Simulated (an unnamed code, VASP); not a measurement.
**One calculation of KCl, two programs**

```
K Cl
1.0
     0.00000    3.03933    3.03933
     3.03933    0.00000    3.03933
     3.03933    3.03933    0.00000
K Cl
1 1
Cartesian
  -0.0100 -0.0100 -0.0100
  3.0393 3.0393 3.0393
```

Change from the starting cell: atom 1 moved by [-0.01, -0.01, -0.01] A.

Alike in both runs: task single point; functional LDA; k mesh 6 × 6 × 6; no spin polarisation.

|  | VASP | unnamed code |
| --- | --- | --- |
| version | VASP 6.6.1 | unnamed code |
| potentials or method | VASP PAW LDA potentials, release 64 (K_sv, Cl), cutoff 520 eV | all-electron LAPW, scalar-relativistic |
| occupations | gaussian, width 0.01 eV | fixed |

The unnamed code gave:

```
gap on the k mesh at the Fermi level (eV) : 5.11
pressure (GPa)                            : 0.0
rms of the force components (eV/Å)        : 0.018
```

Problem. Which values does VASP return?

Solution. gap on the k mesh at the Fermi level (eV): 5.11; pressure (GPa): 0.1; rms of the force components (eV/Å): 0.018.

LDA's correlation is that of Perdew and Zunger in VASP and of Perdew and Wang (1992) in the unnamed code. Atom by atom the forces differ by 0.001 eV/Å (rms over components). The unnamed code ran all-electron here, and VASP with PAW potentials.

Run times:

- unnamed code: 5.7 s of wall time on 1 thread of an Intel Xeon Platinum 8488C (Sapphire Rapids), started by `dft run input.yaml --threads 1 --pin off --max-ram 3072MiB --backend cpu --events-out ev --progress --plain --runs-dir out`.

Each run was timed once on a shared host, so it is rough. A time includes anything else that the run computed. The unnamed code was a development build.
